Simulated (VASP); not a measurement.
# As2S (I4_1/amd) in VASP: vibrations by perturbation theory with PBE

Aim: the vibrations by perturbation theory of As2S with PBE.

Program: VASP 6.6.1. These are calculated values, not measurements. Logs are shortened: lines on timing, memory, paths and dates and some standing lists are left out, and cuts for length are marked.

## Step 1: The cell of the first run

Symmetry: I4_1/amd, No. 141, tetragonal system. The conventional cell has a = 7.013 Å, b = 7.013 Å, c = 4.972 Å, α = 90.00°, β = 90.00°, γ = 90.00°. Within 3.6 Å of As (site symmetry 2/m) lie 4 S at 2.56 to 3.57 Å and 6 As at 2.77 to 3.51 Å. S (site symmetry -4m2) has 4 As at 2.56 Å within 3.4 Å.

## Step 2: Vibrations by perturbation theory, PBE

File INCAR:

```
  PREC = Accurate
  ENCUT = 500
  EDIFF = 1E-8
  ISMEAR = 0
  SIGMA = 0.01
  LREAL = False
  LASPH = True
  NELM = 120
  ALGO = Normal
  ISIF = 2
  LWAVE = False
  LCHARG = False
  GGA = PE
  NBANDS = 25
  IBRION = 8
  NSW = 1
  LEPSILON = True
  GGA_COMPAT = False
```

File KPOINTS:

```
regular mesh
0
Gamma
  4 4 4
```

File POSCAR:

```
As2S
1.0
   -3.5064800000      3.5064800000      2.4859190000
    3.5064800000     -3.5064800000      2.4859190000
    3.5064800000      3.5064800000     -2.4859190000
As S
4 2
Direct
    0.8750000000      0.1250000000      0.7500000000
    0.3750000000      0.1250000000      0.2500000000
    0.8750000000      0.6250000000      0.7500000000
    0.8750000000      0.1250000000      0.2500000000
    0.5000000000      0.5000000000      0.0000000000
    0.2500000000      0.7500000000      0.5000000000
```

Potentials or basis: VASP PAW PBE potentials, release 64 (As, S).

Launch:

```bash
$ cat potpaw_PBE.64/As/POTCAR potpaw_PBE.64/S/POTCAR > POTCAR
$ mpirun -np 1 vasp_std > vasp.out
```

OUTCAR:

```text
PREC = Accurate
   ENCUT = 500
   EDIFF = 1E-8
   ISMEAR = 0
   LREAL = False
   LASPH = True
   NELM = 120
   ISIF = 2
   GGA = PE
   IBRION = 8
   NSW = 1
   LEPSILON = True

 ion  position               nearest neighbor table
   1  0.875  0.125  0.750-   5 2.56   6 2.56   4 2.77   4 2.77   3 2.77   3 2.77
   2  0.375  0.125  0.250-   5 2.56   6 2.56   3 2.77   4 2.77   4 2.77   3 2.77
   3  0.875  0.625  0.750-   5 2.56   6 2.56   1 2.77   2 2.77   1 2.77   2 2.77
   4  0.875  0.125  0.250-   6 2.56   5 2.56   2 2.77   1 2.77   1 2.77   2 2.77
   5  0.500  0.500  0.000-   4 2.56   2 2.56   3 2.56   1 2.56
   6  0.250  0.750  0.500-   1 2.56   2 2.56   3 2.56   4 2.56

  LATTYP: Found a body centered tetragonal cell.
 ALAT       =     7.0129600000
 C/A-ratio  =     0.7089500011

  Lattice vectors:

 A1 = (  -3.5064800000,   3.5064800000,   2.4859190000)
 A2 = (   3.5064800000,  -3.5064800000,   2.4859190000)
 A3 = (   3.5064800000,   3.5064800000,  -2.4859190000)

Analysis of symmetry for initial positions (statically):
=====================================================================
 Subroutine PRICEL returns:
 Original cell was already a primitive cell.

 Routine SETGRP: Setting up the symmetry group for a
 body centered tetragonal supercell.

 Subroutine GETGRP returns: Found 16 space group operations
 (whereof  8 operations were pure point group operations)
 out of a pool of 16 trial point group operations.

The static configuration has the point symmetry D_2d.
 The point group associated with its full space group is D_4h.

Analysis of symmetry for dynamics (positions and initial velocities):
=====================================================================
 Subroutine PRICEL returns:
 Original cell was already a primitive cell.

 Routine SETGRP: Setting up the symmetry group for a
 body centered tetragonal supercell.

 Subroutine GETGRP returns: Found 16 space group operations
 (whereof  8 operations were pure point group operations)
 out of a pool of 16 trial point group operations.

The dynamic configuration has the point symmetry D_2d.
 The point group associated with its full space group is D_4h.

 Subroutine INISYM returns: Found 16 space group operations
 (whereof  8 operations are pure point group operations),
 and found     1 'primitive' translations

----------------------------------------------------------------------------------------

                                     Primitive cell

  volume of cell :     122.2615

  direct lattice vectors                    reciprocal lattice vectors
    -3.506480000  3.506480000  2.485919000     0.000000000  0.142593142  0.201132861
     3.506480000 -3.506480000  2.485919000     0.142593142  0.000000000  0.201132861
     3.506480000  3.506480000 -2.485919000     0.142593142  0.142593142  0.000000000

  length of vectors
[... 600 lines left out ...]
 PIEZOELECTRIC TENSOR (including local field effects)  for field in x, y, z        (C/m^2)
          XX          YY          ZZ          XY          YZ          ZX
  --------------------------------------------------------------------------------
  x    -0.00000    -0.00000     0.00000     0.00000     0.00000     0.00000
  y     0.00000     0.00000     0.00000     0.00000     0.00000     0.00000
  z     0.00000     0.00000     0.00000     0.00000     0.00000     0.00000

 BORN EFFECTIVE CHARGES (including local field effects) (in |e|, cummulative output)
 ---------------------------------------------------------------------------------
 ion    1
    1     1.34208     0.00000     0.00000
    2     0.00000     4.65537    -2.41143
    3     0.00000    -0.68535     3.85620
 ion    2
    1     1.34208     0.00000     0.00000
    2     0.00000     4.65537     2.41143
    3    -0.00000     0.68535     3.85620
 ion    3
    1     4.65537     0.00000     2.41143
    2     0.00000     1.34208     0.00000
    3     0.68535    -0.00000     3.85620
 ion    4
    1     4.65537     0.00000    -2.41143
    2     0.00000     1.34208     0.00000
    3    -0.68535     0.00000     3.85620
 ion    5
    1    -5.99746     0.00000     0.00000
    2     0.00000    -5.99746     0.00000
    3     0.00000     0.00000    -7.71239
 ion    6
    1    -5.99746     0.00000     0.00000
    2     0.00000    -5.99746     0.00000
    3     0.00000     0.00000    -7.71239

 INTERNAL STRAIN TENSOR FOR ION    6 for displacements in x,y,z  (eV/Angst):
          X           Y           Z          XY          YZ          ZX
  --------------------------------------------------------------------------------
  x     0.00000     0.00000     0.00000     0.00000     0.00000    -5.88075
  y     0.00000     0.00000     0.00000     0.00000     5.92914     0.00000
  z    -2.71811     2.71811     0.00000     0.00000     0.00000     0.00000

 SECOND DERIVATIVES (NOT SYMMETRIZED)
 ------------------------------------
               1X          1Y          1Z          2X          2Y          2Z          3X          3Y          3Z          4X          4Y          4Z          5X          5Y          5Z          6X          6Y          6Z
  1X     2.255136    0.000000    0.000000   -2.228289    0.000000    0.000000   -1.007598    2.892700   -0.454431   -1.007598   -2.892700    0.454431    0.994174    0.000000    0.000000    0.994174    0.000000    0.000000
  1Y     0.000000    6.586385   -1.982391    0.000000   -5.100539   -1.313142    6.180210   -1.008205    2.320186   -6.180210   -1.008205    2.320186    0.000000    0.265282   -0.672420    0.000000    0.265282   -0.672420
  1Z     0.000000   -2.132399   -1.460222    0.000000    1.461316   -2.290118   -2.470374    0.453945    1.741105    2.470374    0.453945    1.741105    0.000000   -0.118404    0.134065    0.000000   -0.118404    0.134065
  2X    -2.228289    0.000000    0.000000    2.255136    0.000000    0.000000   -1.007598   -2.892700   -0.454431   -1.007598    2.892700    0.454431    0.994174    0.000000    0.000000    0.994174    0.000000    0.000000
  2Y     0.000000   -5.100539    1.313142    0.000000    6.586385    1.982391   -6.180210   -1.008205   -2.320186    6.180210   -1.008205   -2.320186    0.000000    0.265282    0.672420    0.000000    0.265282    0.672420
  2Z     0.000000   -1.461316   -2.290118    0.000000    2.132399   -1.460222   -2.470374   -0.453945    1.741105    2.470374   -0.453945    1.741105    0.000000    0.118404    0.134065    0.000000    0.118404    0.134065
  3X    -1.008205    6.180210   -2.320186   -1.008205   -6.180210   -2.320186    6.586385    0.000000    1.982391   -5.100539    0.000000    1.313142    0.265282    0.000000    0.672420    0.265282    0.000000    0.672420
  3Y     2.892700   -1.007598    0.454431   -2.892700   -1.007598   -0.454431    0.000000    2.255136    0.000000    0.000000   -2.228289    0.000000    0.000000    0.994174    0.000000    0.000000    0.994174    0.000000
  3Z    -0.453945    2.470374    1.741105   -0.453945   -2.470374    1.741105    2.132399    0.000000   -1.460222   -1.461316    0.000000   -2.290118    0.118404    0.000000    0.134065    0.118404    0.000000    0.134065
  4X    -1.008205   -6.180210    2.320186   -1.008205    6.180210    2.320186   -5.100539    0.000000   -1.313142    6.586385    0.000000   -1.982391    0.265282    0.000000   -0.672420    0.265282    0.000000   -0.672420
  4Y    -2.892700   -1.007598    0.454431    2.892700   -1.007598   -0.454431    0.000000   -2.228289    0.000000    0.000000    2.255136    0.000000    0.000000    0.994174    0.000000    0.000000    0.994174    0.000000
  4Z     0.453945    2.470374    1.741105    0.453945   -2.470374    1.741105    1.461316    0.000000   -2.290118   -2.132399    0.000000   -1.460222   -0.118404    0.000000    0.134065   -0.118404    0.000000    0.134065
  5X     1.004819    0.000000    0.000000    1.004819    0.000000    0.000000    0.254180    0.000000    0.114837    0.254180    0.000000   -0.114837   -3.838245    0.000000    0.000000    1.320246    0.000000    0.000000
  5Y     0.000000    0.254180   -0.114837    0.000000    0.254180    0.114837    0.000000    1.004819    0.000000    0.000000    1.004819    0.000000    0.000000   -3.838245    0.000000    0.000000    1.320246    0.000000
  5Z     0.000000   -0.673649    0.131367    0.000000    0.673649    0.131367    0.673649    0.000000    0.131367   -0.673649    0.000000    0.131367    0.000000    0.000000   -3.525346    0.000000    0.000000    2.999876
  6X     1.004819    0.000000    0.000000    1.004819    0.000000    0.000000    0.254180    0.000000    0.114837    0.254180    0.000000   -0.114837    1.320246    0.000000    0.000000   -3.838245    0.000000    0.000000
  6Y     0.000000    0.254180   -0.114837    0.000000    0.254180    0.114837    0.000000    1.004819    0.000000    0.000000    1.004819    0.000000    0.000000    1.320246    0.000000    0.000000   -3.838245    0.000000
  6Z     0.000000   -0.673649    0.131367    0.000000    0.673649    0.131367    0.673649    0.000000    0.131367   -0.673649    0.000000    0.131367    0.000000    0.000000    2.999876    0.000000    0.000000   -3.525346

 Eigenvectors and eigenvalues of the dynamical matrix
 ----------------------------------------------------

   1 f  =    7.052222 THz    44.310418 2PiTHz  235.236806 cm-1    29.165634 meV
             X         Y         Z           dx          dy          dz
      0.000000  5.259720  0.621480    -0.000000   -0.000000    0.000000
      0.000000  1.753240  0.621480    -0.000000   -0.000000   -0.000000
      1.753240  3.506480  1.864439     0.000000   -0.000000    0.000000
     -1.753240  3.506480  1.864439    -0.000000   -0.000000    0.000000
      0.000000  0.000000  2.485919    -0.000000   -0.000000   -0.707107
      3.506480  0.000000  1.242959     0.000000    0.000000    0.707107
[... 145 lines left out ...]
  18 f/i=    9.224113 THz    57.956814 2PiTHz  307.683305 cm-1    38.147851 meV
             X         Y         Z           dx          dy          dz
      0.000000  5.259720  0.621480    -0.000000   -0.485391    0.119983
      0.000000  1.753240  0.621480     0.000000    0.485391    0.119983
      1.753240  3.506480  1.864439    -0.485391   -0.000000   -0.119983
     -1.753240  3.506480  1.864439     0.485391    0.000000   -0.119983
      0.000000  0.000000  2.485919     0.000000    0.000000   -0.000000
      3.506480  0.000000  1.242959    -0.000000   -0.000000   -0.000000

--------------------------------------------------------------------------------------------------------

 MACROSCOPIC STATIC DIELECTRIC TENSOR IONIC CONTRIBUTION
 ------------------------------------------------------
          35.070449    -0.000000    -0.000000
          -0.000000    35.070449    -0.000000
          -0.000000    -0.000000    53.461809
 ------------------------------------------------------

 ELASTIC MODULI CONTR FROM IONIC RELAXATION (kBar)
 Direction    XX          YY          ZZ          XY          YZ          ZX
 --------------------------------------------------------------------------------
 XX         -29.6748     29.6748      0.0000      0.0000      0.0000     -0.0000
 YY          29.6748    -29.6748      0.0000      0.0000     -0.0000      0.0000
 ZZ           0.0000      0.0000      0.0000      0.0000      0.0000      0.0000
 XY           0.0000      0.0000      0.0000      0.0000      0.0000      0.0000
 YZ           0.0000     -0.0000      0.0000      0.0000   -178.6127      0.0000
 ZX          -0.0000      0.0000      0.0000      0.0000      0.0000   -175.7086
 --------------------------------------------------------------------------------

 PIEZOELECTRIC TENSOR IONIC CONTR  for field in x, y, z        (C/m^2)
          XX          YY          ZZ          XY          YZ          ZX
  --------------------------------------------------------------------------------
  x     0.00000    -0.00000     0.00000     0.00000     0.00000    -0.00000
  y     0.00000    -0.00000     0.00000     0.00000     0.00000    -0.00000
  z    -0.00000     0.00000     0.00000     0.00000     0.00000    -0.00000
```

It took 12 min on 1 thread of Oxide Virtual Turin-like, shared host; peak memory 0.37 GiB.

What came out:

```
Electronic dielectric tensor (diagonal)                 : 293.28, 293.28, 217.58
Born charges (mean of the diagonal)                     : As +3.28; S -6.57 e
Highest phonon frequency at Γ, LO-TO splitting left out : 235 cm⁻¹
Most unstable mode                                      : 308i cm⁻¹
```

Phonon frequencies in cm⁻¹ (negative: imaginary):
```
              q point                                                           frequencies
(0.000, 0.000, 0.000)  -308 -193 -112 -112 -88 -41 -41 0 0 0 69 125 165 165 183 209 209 235
```

Electronic dielectric tensor:
```
293.28   0.00   0.00
  0.00 293.28   0.00
  0.00   0.00 217.58
```

Born effective charge tensors (e):
atom 1, As
```
 1.34  0.00  0.00
 0.00  4.66 -2.41
 0.00 -0.69  3.86
```
atom 2, As
```
1.34 0.00 0.00
0.00 4.66 2.41
0.00 0.69 3.86
```
atom 3, As
```
4.66 0.00 2.41
0.00 1.34 0.00
0.69 0.00 3.86
```
atom 4, As
```
 4.66  0.00 -2.41
 0.00  1.34  0.00
-0.69  0.00  3.86
```
atom 5, S
```
-6.00  0.00  0.00
 0.00 -6.00  0.00
 0.00  0.00 -7.71
```
atom 6, S
```
-6.00  0.00  0.00
 0.00 -6.00  0.00
 0.00  0.00 -7.71
```

Caveat: the k points lie up to 0.39 Å⁻¹ apart; some modes are imaginary.
